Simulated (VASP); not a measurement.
# NbP in VASP: notebook

The runs below take NbP through single point, with PBE.

Program: VASP 6.6.1. These are calculated values, not measurements. Logs are shortened: lines on timing, memory, paths and dates and some standing lists are left out, and cuts for length are marked.

**1. The cell of the first run**

The structure is trigonal, space group P3m1 (No. 156). Conventional cell: a = 3.316 Å, b = 3.316 Å, c = 6.716 Å, α = 90.00°, β = 90.00°, γ = 120.00°. Within 3.5 Å of Nb (site symmetry 3m) lie 6 P at 2.55 Å and 8 Nb at 3.28 to 3.44 Å. Within 3.5 Å of Nb (site symmetry 3m) lie 6 P at 2.49 to 2.60 Å and 8 Nb at 3.28 to 3.44 Å. Within 3.4 Å of P (site symmetry 3m) lie 6 Nb at 2.55 to 2.60 Å and 6 P at 3.32 Å. Within 3.4 Å of P (site symmetry 3m) lie 6 Nb at 2.49 to 2.55 Å and 6 P at 3.32 Å.

**2. Single point, PBE (atom 2 (Nb) moved 0.08 Å along z)**

Contents of INCAR:

```
ALGO = Normal
EDIFF = 1E-6
ENCUT = 500
GGA = PE
GGA_COMPAT = F
ISIF = 2
ISMEAR = 0
LASPH = T
LCHARG = F
LREAL = F
LWAVE = F
NBANDS = 26
NELM = 120
PREC = Accurate
SIGMA = 0.05
```

Contents of KPOINTS:

```
k-points
0
Gamma
  10 10 8
```

Contents of POSCAR:

```
NbP
1.0
    3.3162886790      0.0000000000      0.0000000000
   -1.6581443395      2.8719902423      0.0000000000
    0.0000000000      0.0000000000      6.7163979592
Nb P
2 2
Direct
    0.0000000000      0.0000000000      0.0000000000
    0.0000000000      0.0000000000      0.5119111465
    0.3333333333      0.6666666667      0.2500000000
    0.6666666667      0.3333333333      0.7500000000
```

Potentials or basis: VASP PAW PBE potentials, release 64 (Nb_sv, P).

Started as:

```console
$ cat potpaw_PBE.64/Nb_sv/POTCAR potpaw_PBE.64/P/POTCAR > POTCAR
$ mpirun -np 1 vasp_std > vasp.out
```

OUTCAR:

```text
EDIFF = 1E-6
   ENCUT = 500
   GGA = PE
   ISIF = 2
   ISMEAR = 0
   LASPH = T
   LREAL = F
   NELM = 120
   PREC = Accurate

 ion  position               nearest neighbor table
   1  0.000  0.000  0.000-   3 2.55   4 2.55   4 2.55   3 2.55   4 2.55   3 2.55
   2  0.000  0.000  0.512-   4 2.49   4 2.49   4 2.49   3 2.60   3 2.60   3 2.60
   3  0.333  0.667  0.250-   1 2.55   1 2.55   1 2.55   2 2.60   2 2.60   2 2.60
   4  0.667  0.333  0.750-   2 2.49   2 2.49   2 2.49   1 2.55   1 2.55   1 2.55

  LATTYP: Found a hexagonal cell.
 ALAT       =     3.3162886790
 C/A-ratio  =     2.0252754236

  Lattice vectors:

 A1 = (   3.3162886790,   0.0000000000,   0.0000000000)
 A2 = (  -1.6581443395,   2.8719902423,   0.0000000000)
 A3 = (   0.0000000000,   0.0000000000,   6.7163979592)

Analysis of symmetry for initial positions (statically):
=====================================================================
 Subroutine PRICEL returns:
 Original cell was already a primitive cell.

 Routine SETGRP: Setting up the symmetry group for a
 hexagonal supercell.

 Subroutine GETGRP returns: Found  6 space group operations
 (whereof  6 operations were pure point group operations)
 out of a pool of 24 trial point group operations.

The static configuration has the point symmetry C_3v.

Analysis of symmetry for dynamics (positions and initial velocities):
=====================================================================
 Subroutine PRICEL returns:
 Original cell was already a primitive cell.

 Routine SETGRP: Setting up the symmetry group for a
 hexagonal supercell.

 Subroutine GETGRP returns: Found  6 space group operations
 (whereof  6 operations were pure point group operations)
 out of a pool of 24 trial point group operations.

The dynamic configuration has the point symmetry C_3v.

 Subroutine INISYM returns: Found  6 space group operations
 (whereof  6 operations are pure point group operations),
 and found     1 'primitive' translations

----------------------------------------------------------------------------------------

                                     Primitive cell

  volume of cell :      63.9693

  direct lattice vectors                    reciprocal lattice vectors
     3.316288679  0.000000000  0.000000000     0.301541903  0.174095299  0.000000000
    -1.658144339  2.871990242  0.000000000     0.000000000  0.348190598  0.000000000
     0.000000000  0.000000000  6.716397959     0.000000000  0.000000000  0.148889331

  length of vectors
     3.316288679  3.316288679  6.716397959     0.348190598  0.348190598  0.148889331

  position of ions in fractional coordinates (direct lattice)
     0.000000000  0.000000000  0.000000000
     0.000000000  0.000000000  0.511911146
     0.333333333  0.666666667  0.250000000
     0.666666667  0.333333333  0.750000000

  ion indices of the primitive-cell ions
   primitive index   ion index
                 1           1
                 2           2
                 3           3
                 4           4

----------------------------------------------------------------------------------------

 KPOINTS: k-points

Automatic generation of k-mesh.
 Grid dimensions read from file:
 generate k-points for:   10   10    8

 Generating k-lattice:

  Cartesian coordinates                     Fractional coordinates (reciprocal lattice)
     0.030154190  0.017409530  0.000000000     0.100000000  0.000000000  0.000000000
     0.000000000  0.034819060  0.000000000     0.000000000  0.100000000  0.000000000
     0.000000000  0.000000000  0.018611166     0.000000000  0.000000000  0.125000000

  Length of vectors
     0.034819060  0.034819060  0.018611166

  Shift w.r.t. Gamma in fractional coordinates (k-lattice)
     0.000000000  0.000000000  0.000000000

 Subroutine IBZKPT returns following result:
 ===========================================

 Found     94 irreducible k-points:

 Following reciprocal coordinates:
            Coordinates               Weight
  0.000000  0.000000  0.000000      1.000000
  0.100000  0.000000  0.000000      6.000000
  0.200000  0.000000  0.000000      6.000000
  0.300000  0.000000  0.000000      6.000000
  0.400000  0.000000  0.000000      6.000000
  0.500000  0.000000  0.000000      3.000000
[... 16 lines left out ...]
  0.000000  0.400000  0.125000      6.000000
  0.500000  0.000000  0.125000      6.000000
 [... further k-points ...]
   k-points           NKPTS =     94   k-points in BZ     NKDIM =     94   number of bands    NBANDS=     26
   number of dos      NEDOS =    301   number of ions     NIONS =      4
   total plane-waves  NPLWV =  28800
   dimension x,y,z NGX =    24 NGY =   24 NGZ =   50
   dimension x,y,z NGXF=    48 NGYF=   48 NGZF=  100
   ions per type =               2   2
   NGX,Y,Z   is equivalent  to a cutoff of  12.03, 12.03, 12.38 a.u.
   NGXF,Y,Z  is equivalent  to a cutoff of  24.06, 24.06, 24.75 a.u.
 SYSTEM =  unknown system
   PREC   = accura    normal or accurate (medium, high low for compatibility)
   ISTART =      0    job   : 0-new  1-cont  2-samecut
   ICHARG =      2    charge: 1-file 2-atom 10-const
   ISPIN  =      1    spin polarized calculation?
   LNONCOLLINEAR =      F non collinear calculations
   LSORBIT =      F    spin-orbit coupling
   LASPH  =      T    aspherical Exc in radial PAW
   ENCUT  =  500.0 eV  36.75 Ry    6.06 a.u.   6.05  6.05 12.25*2*pi/ulx,y,z
   NELM   =    120;   NELMIN=  2; NELMDL= -5     # of ELM steps
   EDIFF  = 0.1E-05   stopping-criterion for ELM
   LREAL  =      F    real-space projection
   EDIFFG = 0.1E-04   stopping-criterion for IOM
   NSW    =      0    number of steps for IOM
   IBRION =     -1    ionic relax: 0-MD 1-quasi-New 2-CG
   NFREE  =      0    steps in history (QN), initial steepest desc. (CG)
   ISIF   =      2    stress and relaxation
   ISYM   =      2    0-nonsym 1-usesym 2-fastsym
   POTIM  = 0.5000    time-step for ionic-motion
   TEBEG  =    0.0;   TEEND  =   0.0 temperature during run
   PSTRESS=    0.0 pullay stress
   NELECT =      36.0000    total number of electrons
   NUPDOWN=      -1.0000    fix difference up-down
   EMIN   =  10.00;   EMAX   =-10.00  energy-range for DOS
   EFERMI =   0.00;   METHOD = LEGACY
   ISMEAR =     0;   SIGMA  =   0.05  broadening in eV -4-tet -1-fermi 0-gaus
   EFERMI_NEDOS =   21; number of points for ismear=-14 and -15
   IALGO  =     38    algorithm
   IMIX   =      4    mixing-type and parameters
     AMIX     =   0.40;   BMIX     =  1.00
     AMIX_MAG =   1.60;   BMIX_MAG =  1.00
  volume/ion in A,a.u.               =      15.99       107.92
  Fermi-wavevector in a.u.,A,eV,Ry     =   1.351611  2.554175 24.855839  1.826853
  Thomas-Fermi vector in A             =   2.479019
   LORBIT       =      0    0 simple, 1 ext, 2 COOP (PROOUT), +10 PAW based schemes
   GGA     = PE    functional components
   LHFCALC =     F    Hartree Fock is set to
   AEXX    =    0.0000 exact exchange contribution
   IVDW    =     0    specifies the selected vdW correction
   LEPSILON=     F    determine dielectric tensor
   LRPA    =     F    only Hartree local field effects (RPA)
 non-spin polarized calculation
 Gauss-broadening in eV      SIGMA  =   0.05
  energy-cutoff  :      500.00
  volume of cell :       63.97
 maximum number of plane-waves:      1647
   NGX = 13   NGY = 13   NGZ = 25

 number of electron      35.9999995 magnetization

 Free energy of the ion-electron system (eV)
  ---------------------------------------------------
  ext. energy  EPLUGINS =         0.00000000
  ---------------------------------------------------
  free energy    TOTEN  =       -35.03648863 eV

  energy without entropy =      -35.03332510  energy(sigma->0) =      -35.03490686

 E-fermi :  10.7037     XC(G=0): -12.0191

 val. band max:       10.7025629048   @ k =   0.1000   0.0000   0.2500
 cond. band min:      10.7141114305   @ k =   0.1000   0.0000   0.2500
 fundamental gap:      0.0115485256
 Fermi energy:        10.7037061760

 k-point     1 :       0.0000    0.0000    0.0000
  band No.  band energies     occupation
      1     -44.2249      2.00000
      2     -44.2062      2.00000
      3     -20.5322      2.00000
      4     -20.2426      2.00000
      5     -20.1456      2.00000
      6     -20.1456      2.00000
[... 18 lines left out ...]
     25      16.0163      0.00000
     26      17.2969      0.00000

 k-point     2 :       0.1000    0.0000    0.0000
  band No.  band energies     occupation
      1     -44.2213      2.00000
      2     -44.2027      2.00000
      3     -20.5233      2.00000
      4     -20.2372      2.00000
      5     -20.1843      2.00000
      6     -20.1572      2.00000
[... 18 lines left out ...]
     25      16.2449      0.00000
     26      16.9138      0.00000

 k-point     3 :       0.2000    0.0000    0.0000
  band No.  band energies     occupation
      1     -44.2118      2.00000
      2     -44.1935      2.00000
      3     -20.4998      2.00000
      4     -20.2845      2.00000
      5     -20.2507      2.00000
      6     -20.2229      2.00000
[... 18 lines left out ...]
     25      15.3352      0.00000
     26      16.6691      0.00000

 k-point     4 :       0.3000    0.0000    0.0000
  band No.  band energies     occupation
      1     -44.2000      2.00000
      2     -44.1821      2.00000
      3     -20.4712      2.00000
      4     -20.4051      2.00000
      5     -20.3641      2.00000
      6     -20.2056      2.00000
[... 18 lines left out ...]
     25      15.1372      0.00000
     26      17.1547      0.00000

 k-point     5 :       0.4000    0.0000    0.0000
  band No.  band energies     occupation
      1     -44.1904      2.00000
      2     -44.1729      2.00000
      3     -20.5033      2.00000
      4     -20.4546      2.00000
      5     -20.4452      2.00000
      6     -20.2272      2.00000
[... 18 lines left out ...]
     25      15.9101      0.00000
     26      16.8812      0.00000

 k-point     6 :       0.5000    0.0000    0.0000
  band No.  band energies     occupation
      1     -44.1867      2.00000
      2     -44.1694      2.00000
      3     -20.5392      2.00000
      4     -20.4886      2.00000
      5     -20.4367      2.00000
      6     -20.2358      2.00000
[... 427 lines left out ...]
 k-point    21 :       0.0000    0.3000    0.1250
  band No.  band energies     occupation
      1     -44.1994      2.00000
      2     -44.1827      2.00000
      3     -20.4621      2.00000
      4     -20.4036      2.00000
      5     -20.3655      2.00000
      6     -20.2153      2.00000
[... 18 lines left out ...]
     25      15.2247      0.00000
     26      17.0002      0.00000

 k-point    22 :       0.4000    0.0000    0.1250
  band No.  band energies     occupation
      1     -44.1898      2.00000
      2     -44.1735      2.00000
      3     -20.5015      2.00000
      4     -20.4564      2.00000
      5     -20.4363      2.00000
      6     -20.2263      2.00000
[... 18 lines left out ...]
     25      15.6942      0.00000
     26      17.1691      0.00000

 k-point    23 :       0.0000    0.4000    0.1250
  band No.  band energies     occupation
      1     -44.1898      2.00000
      2     -44.1735      2.00000
      3     -20.5015      2.00000
      4     -20.4564      2.00000
      5     -20.4363      2.00000
      6     -20.2263      2.00000
[... 18 lines left out ...]
     25      15.6932      0.00000
     26      17.0203      0.00000

 k-point    24 :       0.5000    0.0000    0.1250
  band No.  band energies     occupation
      1     -44.1862      2.00000
      2     -44.1700      2.00000
      3     -20.5374      2.00000
      4     -20.4904      2.00000
      5     -20.4279      2.00000
      6     -20.2348      2.00000
[... 18 lines left out ...]
     25      15.8527      0.00000
     26      16.8502      0.00000

 [... further k-points ...]

------------------------ aborting loop because EDIFF is reached ----------------------------------------

  FORCE on cell =-STRESS in cart. coord.  units (eV):
  Direction    XX          YY          ZZ          XY          YZ          ZX
  --------------------------------------------------------------------------------------
  -------------------------------------------------------------------------------------
  Total       -0.0614332     -0.0614332      0.0762728      0.0000000      0.0000000      0.0000000
  in kB       -1.5386581     -1.5386581      1.9103310      0.0000000      0.0000000      0.0000000
  external PRESSURE =      -0.3889951 kB  Pullay stress =       0.0000000 kB

 VOLUME and BASIS-vectors are now :
 -----------------------------------------------------------------------------
  energy-cutoff  :      500.00
  volume of cell :       63.97
      direct lattice vectors                 reciprocal lattice vectors
     3.316288679  0.000000000  0.000000000     0.301541903  0.174095299  0.000000000
    -1.658144339  2.871990242  0.000000000     0.000000000  0.348190598  0.000000000
     0.000000000  0.000000000  6.716397959     0.000000000  0.000000000  0.148889331

 POSITION                                       TOTAL-FORCE (eV/Angst)
 -----------------------------------------------------------------------------------
      0.00000      0.00000      0.00000        -0.000000      0.000000      0.487106
      0.00000      0.00000      3.43820         0.000000      0.000000     -1.182739
     -0.00000      1.91466      1.67910         0.000000     -0.000000      0.282908
      1.65814      0.95733      5.03730        -0.000000      0.000000      0.412725
 -----------------------------------------------------------------------------------
    total drift:                                0.000000      0.000000      0.000528

  FREE ENERGIE OF THE ION-ELECTRON SYSTEM (eV)
  ---------------------------------------------------
  free  energy   TOTEN  =       -35.0364886279 eV

  energy  without entropy=      -35.0333250977  energy(sigma->0) =      -35.03490686
```

It took 3.3 min on 1 thread of Intel Xeon 8259CL, shared host; peak memory 0.26 GiB.

Results:

| Property | Result |
| --- | --- |
| Free energy | -35.0365 eV |
| Pressure | 0.0 GPa |
| Largest force | 1.183 eV/Å |
| Band gap on the k mesh | zero (bands 18 and 19 overlap by 0.58 eV) |

Forces in eV/Å, atoms in the order of the input:
```
Nb   0.000  0.000  0.487
Nb   0.000  0.000 -1.183
P    0.000  0.000  0.283
P    0.000  0.000  0.413
```

Levels at points of the mesh, in eV from the Fermi level:
```csv
k point,band 16,band 17,band 18,band 19,band 20,band 21
"(0.00, 0.00, 0.00)",-0.59,-0.59,-0.08,-0.08,1.29,1.29
"(0.50, 0.00, 0.00)",-2.48,-1.33,-0.43,0.80,2.75,2.98
"(0.00, 0.00, 0.50)",-1.82,-0.07,0.44,0.44,0.59,0.64
"(0.50, 0.00, 0.50)",-2.24,-1.60,-1.37,2.65,2.83,2.87
```

Caveat: the cell differs from its parent crystal (atom 2 (Nb) moved 0.08 Å along z); forces of over 1 eV/Å act on the atoms, so gaps and moduli don't describe the material at rest.

(Part 1 of 2 ends here.)
